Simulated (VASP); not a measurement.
# NbP (Cm) in VASP: single point with PBE

Aim: the single point of NbP with PBE.

All numbers are computed with VASP 6.6.1; they aren't measurements. Logs are shortened: lines on timing, memory, paths and dates and some standing lists are left out, and cuts for length are marked.

### Step 1. The cell of the first run

The structure is monoclinic, space group Cm (No. 8). Conventional cell: a = 5.436 Å, b = 3.167 Å, c = 4.942 Å, α = 90.00°, β = 90.04°, γ = 90.00°. Nb (site symmetry m) has 6 P at 2.84 to 3.35 Å and 6 Nb at 3.15 to 3.17 Å within 3.7 Å. P (site symmetry m) has 6 Nb at 2.84 to 3.35 Å and 6 P at 3.15 to 3.17 Å within 3.7 Å.

### Step 2. Single point, PBE

File INCAR:

```
PREC = Accurate
ENCUT = 500
EDIFF = 1E-6
ISMEAR = 0
SIGMA = 0.1
LREAL = False
LASPH = True
NELM = 120
ALGO = Normal
ISIF = 2
LWAVE = False
LCHARG = False
GGA = PE
NBANDS = 16
GGA_COMPAT = False
```

File KPOINTS:

```
Automatic mesh
0
Gamma
  6 6 4
```

File POSCAR:

```
NbP
1.0
    2.7178545200     -1.5835344100      0.0000000000
    2.7178545200      1.5835344100      0.0000000000
   -0.0032130500      0.0000000000      4.9424901700
Nb P
1 1
Direct
    0.8189215000      0.8189215000      0.0235496800
    0.1810785000      0.1810785000      0.4764503200
```

Potentials or basis: VASP PAW PBE potentials, release 64 (Nb_sv, P).

Run with:

```sh
$ cat potpaw_PBE.64/Nb_sv/POTCAR potpaw_PBE.64/P/POTCAR > POTCAR
$ mpirun -np 1 vasp_std > vasp.out
```

OUTCAR:

```text
PREC = Accurate
   ENCUT = 500
   EDIFF = 1E-6
   ISMEAR = 0
   LREAL = False
   LASPH = True
   NELM = 120
   ISIF = 2
   GGA = PE

 ion  position               nearest neighbor table
   1  0.819  0.819  0.024-   2 2.84   2 2.84   2 2.98
   2  0.181  0.181  0.476-   1 2.84   1 2.84   1 2.98

  LATTYP: Found a base centered monoclinic cell.
 ALAT       =     5.4357090400
 B/A-ratio  =     0.5826413439
 C/A-ratio  =     0.9092633874
 COS(beta)  =    -0.0006500871

  Lattice vectors:

 A1 = (   2.7178545200,  -1.5835344100,   0.0000000000)
 A2 = (   2.7178545200,   1.5835344100,   0.0000000000)
 A3 = (  -0.0032130500,   0.0000000000,   4.9424901700)

Analysis of symmetry for initial positions (statically):
=====================================================================
 Subroutine PRICEL returns:
 Original cell was already a primitive cell.

 Routine SETGRP: Setting up the symmetry group for a
 base centered monoclinic supercell.

 Subroutine GETGRP returns: Found  2 space group operations
 (whereof  2 operations were pure point group operations)
 out of a pool of  4 trial point group operations.

The static configuration has the point symmetry C_1h.

Analysis of symmetry for dynamics (positions and initial velocities):
=====================================================================
 Subroutine PRICEL returns:
 Original cell was already a primitive cell.

 Routine SETGRP: Setting up the symmetry group for a
 base centered monoclinic supercell.

 Subroutine GETGRP returns: Found  2 space group operations
 (whereof  2 operations were pure point group operations)
 out of a pool of  4 trial point group operations.

The dynamic configuration has the point symmetry C_1h.

 Subroutine INISYM returns: Found  2 space group operations
 (whereof  2 operations are pure point group operations),
 and found     1 'primitive' translations

----------------------------------------------------------------------------------------

                                     Primitive cell

  volume of cell :      42.5431

  direct lattice vectors                    reciprocal lattice vectors
     2.717854520 -1.583534410  0.000000000     0.183968640 -0.315749375  0.000119596
     2.717854520  1.583534410  0.000000000     0.183968640  0.315749375  0.000119596
    -0.003213050  0.000000000  4.942490170     0.000000000  0.000000000  0.202327160

  length of vectors
     3.145522917  3.145522917  4.942491214     0.365434184  0.365434184  0.202327160

  position of ions in fractional coordinates (direct lattice)
     0.818921500  0.818921500  0.023549680
     0.181078500  0.181078500  0.476450320

  ion indices of the primitive-cell ions
   primitive index   ion index
                 1           1
                 2           2

----------------------------------------------------------------------------------------

 KPOINTS: Automatic mesh

Automatic generation of k-mesh.
 Grid dimensions read from file:
 generate k-points for:    6    6    4

 Generating k-lattice:

  Cartesian coordinates                     Fractional coordinates (reciprocal lattice)
     0.030661440 -0.052624896  0.000019933     0.166666667  0.000000000  0.000000000
     0.030661440  0.052624896  0.000019933     0.000000000  0.166666667  0.000000000
     0.000000000  0.000000000  0.050581790     0.000000000  0.000000000  0.250000000

  Length of vectors
     0.060905697  0.060905697  0.050581790

  Shift w.r.t. Gamma in fractional coordinates (k-lattice)
     0.000000000  0.000000000  0.000000000

 Subroutine IBZKPT returns following result:
 ===========================================

 Found     47 irreducible k-points:

 Following reciprocal coordinates:
            Coordinates               Weight
  0.000000  0.000000  0.000000      1.000000
  0.166667 -0.000000 -0.000000      4.000000
  0.333333  0.000000  0.000000      4.000000
  0.500000  0.000000 -0.000000      2.000000
  0.166667  0.166667 -0.000000      2.000000
  0.333333  0.166667 -0.000000      4.000000
[... 16 lines left out ...]
 -0.333333  0.166667  0.250000      4.000000
 -0.166667  0.166667  0.250000      4.000000
 [... further k-points ...]
   k-points           NKPTS =     47   k-points in BZ     NKDIM =     47   number of bands    NBANDS=     16
   number of dos      NEDOS =    301   number of ions     NIONS =      2
   total plane-waves  NPLWV =  20736
   dimension x,y,z NGX =    24 NGY =   24 NGZ =   36
   dimension x,y,z NGXF=    48 NGYF=   48 NGZF=   72
   ions per type =               1   1
   NGX,Y,Z   is equivalent  to a cutoff of  12.68, 12.68, 12.11 a.u.
   NGXF,Y,Z  is equivalent  to a cutoff of  25.37, 25.37, 24.22 a.u.
 SYSTEM =  unknown system
   PREC   = accura    normal or accurate (medium, high low for compatibility)
   ISTART =      0    job   : 0-new  1-cont  2-samecut
   ICHARG =      2    charge: 1-file 2-atom 10-const
   ISPIN  =      1    spin polarized calculation?
   LNONCOLLINEAR =      F non collinear calculations
   LSORBIT =      F    spin-orbit coupling
   LASPH  =      T    aspherical Exc in radial PAW
   ENCUT  =  500.0 eV  36.75 Ry    6.06 a.u.   5.74  5.74  9.01*2*pi/ulx,y,z
   NELM   =    120;   NELMIN=  2; NELMDL= -5     # of ELM steps
   EDIFF  = 0.1E-05   stopping-criterion for ELM
   LREAL  =      F    real-space projection
   EDIFFG = 0.1E-04   stopping-criterion for IOM
   NSW    =      0    number of steps for IOM
   IBRION =     -1    ionic relax: 0-MD 1-quasi-New 2-CG
   NFREE  =      0    steps in history (QN), initial steepest desc. (CG)
   ISIF   =      2    stress and relaxation
   ISYM   =      2    0-nonsym 1-usesym 2-fastsym
   POTIM  = 0.5000    time-step for ionic-motion
   TEBEG  =    0.0;   TEEND  =   0.0 temperature during run
   PSTRESS=    0.0 pullay stress
   NELECT =      18.0000    total number of electrons
   NUPDOWN=      -1.0000    fix difference up-down
   EMIN   =  10.00;   EMAX   =-10.00  energy-range for DOS
   EFERMI =   0.00;   METHOD = LEGACY
   ISMEAR =     0;   SIGMA  =   0.10  broadening in eV -4-tet -1-fermi 0-gaus
   EFERMI_NEDOS =   21; number of points for ismear=-14 and -15
   IALGO  =     38    algorithm
   IMIX   =      4    mixing-type and parameters
     AMIX     =   0.40;   BMIX     =  1.00
     AMIX_MAG =   1.60;   BMIX_MAG =  1.00
  volume/ion in A,a.u.               =      21.27       143.55
  Fermi-wavevector in a.u.,A,eV,Ry     =   1.229011  2.322494 20.551171  1.510468
  Thomas-Fermi vector in A             =   2.363915
   LORBIT       =      0    0 simple, 1 ext, 2 COOP (PROOUT), +10 PAW based schemes
   GGA     = PE    functional components
   LHFCALC =     F    Hartree Fock is set to
   AEXX    =    0.0000 exact exchange contribution
   IVDW    =     0    specifies the selected vdW correction
   LEPSILON=     F    determine dielectric tensor
   LRPA    =     F    only Hartree local field effects (RPA)
 non-spin polarized calculation
 Gauss-broadening in eV      SIGMA  =   0.10
  energy-cutoff  :      500.00
  volume of cell :       42.54
 maximum number of plane-waves:      1090
   NGX = 11   NGY = 11   NGZ = 19

 number of electron      18.0000000 magnetization

 Free energy of the ion-electron system (eV)
  ---------------------------------------------------
  ext. energy  EPLUGINS =         0.00000000
  ---------------------------------------------------
  free energy    TOTEN  =       -14.56966885 eV

  energy without entropy =      -14.55589247  energy(sigma->0) =      -14.56278066

 E-fermi :   7.6585     XC(G=0): -10.7278

 val. band max:        7.6583401788   @ k =   0.5000   0.1667   0.0000
 cond. band min:       7.6650016747   @ k =   0.3333   0.0000   0.5000
 fundamental gap:      0.0066614959
 Fermi energy:         7.6585289962

 k-point     1 :       0.0000    0.0000    0.0000
  band No.  band energies     occupation
      1     -47.9824      2.00000
      2     -24.1643      2.00000
      3     -23.6198      2.00000
      4     -23.6184      2.00000
      5      -4.3886      2.00000
      6       3.6884      2.00000
[... 8 lines left out ...]
     15      16.0622      0.00000
     16      17.8407      0.00000

 k-point     2 :       0.1667   -0.0000   -0.0000
  band No.  band energies     occupation
      1     -47.9670      2.00000
      2     -24.1450      2.00000
      3     -23.7513      2.00000
      4     -23.6499      2.00000
      5      -3.9248      2.00000
      6       3.9259      2.00000
[... 8 lines left out ...]
     15      16.2272      0.00000
     16      17.0324      0.00000

 k-point     3 :       0.3333    0.0000    0.0000
  band No.  band energies     occupation
      1     -47.9361      2.00000
      2     -24.1065      2.00000
      3     -24.0090      2.00000
      4     -23.7102      2.00000
      5      -2.6746      2.00000
      6       3.7785      2.00000
[... 8 lines left out ...]
     15      14.5732      0.00000
     16      15.1109      0.00000

 k-point     4 :       0.5000    0.0000   -0.0000
  band No.  band energies     occupation
      1     -47.9206      2.00000
      2     -24.1357      2.00000
      3     -24.0858      2.00000
      4     -23.7400      2.00000
      5      -1.6205      2.00000
      6       2.3651      2.00000
[... 8 lines left out ...]
     15      13.6649      0.00000
     16      14.4824      0.00000
[... 324 lines left out ...]
 k-point    22 :       0.5000    0.1667    0.2500
  band No.  band energies     occupation
      1     -47.9199      2.00000
      2     -24.0906      2.00000
      3     -24.0710      2.00000
      4     -23.8086      2.00000
      5      -1.7475      2.00000
      6       3.2250      2.00000
[... 8 lines left out ...]
     15      14.5670      0.00000
     16      16.6901      0.00000

 k-point    23 :      -0.3333    0.1667    0.2500
  band No.  band energies     occupation
      1     -47.9205      2.00000
      2     -24.0887      2.00000
      3     -24.0640      2.00000
      4     -23.8136      2.00000
      5      -1.7717      2.00000
      6       3.3220      2.00000
[... 8 lines left out ...]
     15      14.2401      0.00000
     16      16.4542      0.00000

 k-point    24 :      -0.1667    0.1667    0.2500
  band No.  band energies     occupation
      1     -47.9441      2.00000
      2     -24.1178      2.00000
      3     -23.9130      2.00000
      4     -23.7263      2.00000
      5      -2.9829      2.00000
      6       3.5404      2.00000
[... 8 lines left out ...]
     15      15.4324      0.00000
     16      16.9829      0.00000

 [... further k-points ...]
[... 5 lines left out ...]
  --------------------------------------------------------------------------------------
  -------------------------------------------------------------------------------------
  Total       -4.2106451     -4.1806434    -10.8112787      0.0000000      0.0000000     -0.1679364
  in kB     -158.5731649   -157.4433006   -407.1534554      0.0000000      0.0000000     -6.3244962
  external PRESSURE =    -241.0566403 kB  Pullay stress =       0.0000000 kB

 VOLUME and BASIS-vectors are now :
 -----------------------------------------------------------------------------
  energy-cutoff  :      500.00
  volume of cell :       42.54
      direct lattice vectors                 reciprocal lattice vectors
     2.717854520 -1.583534410  0.000000000     0.183968640 -0.315749375  0.000119596
     2.717854520  1.583534410  0.000000000     0.183968640  0.315749375  0.000119596
    -0.003213050  0.000000000  4.942490170     0.000000000  0.000000000  0.202327160

 POSITION                                       TOTAL-FORCE (eV/Angst)
 -----------------------------------------------------------------------------------
      4.45134      0.00000      0.11639         0.074542      0.000000      0.828301
      0.98276      0.00000      2.35485        -0.074542      0.000000     -0.828301
 -----------------------------------------------------------------------------------
    total drift:                               -0.000002      0.000000     -0.000438

  FREE ENERGIE OF THE ION-ELECTRON SYSTEM (eV)
  ---------------------------------------------------
  free  energy   TOTEN  =       -14.5696688534 eV

  energy  without entropy=      -14.5558924684  energy(sigma->0) =      -14.56278066
```

Run time: 20 s. Hardware: 1 thread of Intel Xeon (Emerald Rapids), shared host; peak memory 0.17 GiB.

Results:

* Free energy: -14.5697 eV
* Pressure: -24.1 GPa
* Largest force: 0.832 eV/Å
* Band gap on the k mesh: zero (bands 9 and 10 overlap by 1.22 eV)

Forces in eV/Å, atoms in the order of the input:
```
Nb   0.075  0.000  0.828
P   -0.075  0.000 -0.828
```

Caveat: the k points lie up to 0.38 Å⁻¹ apart, too coarse for converged energies and pressures of a metal.
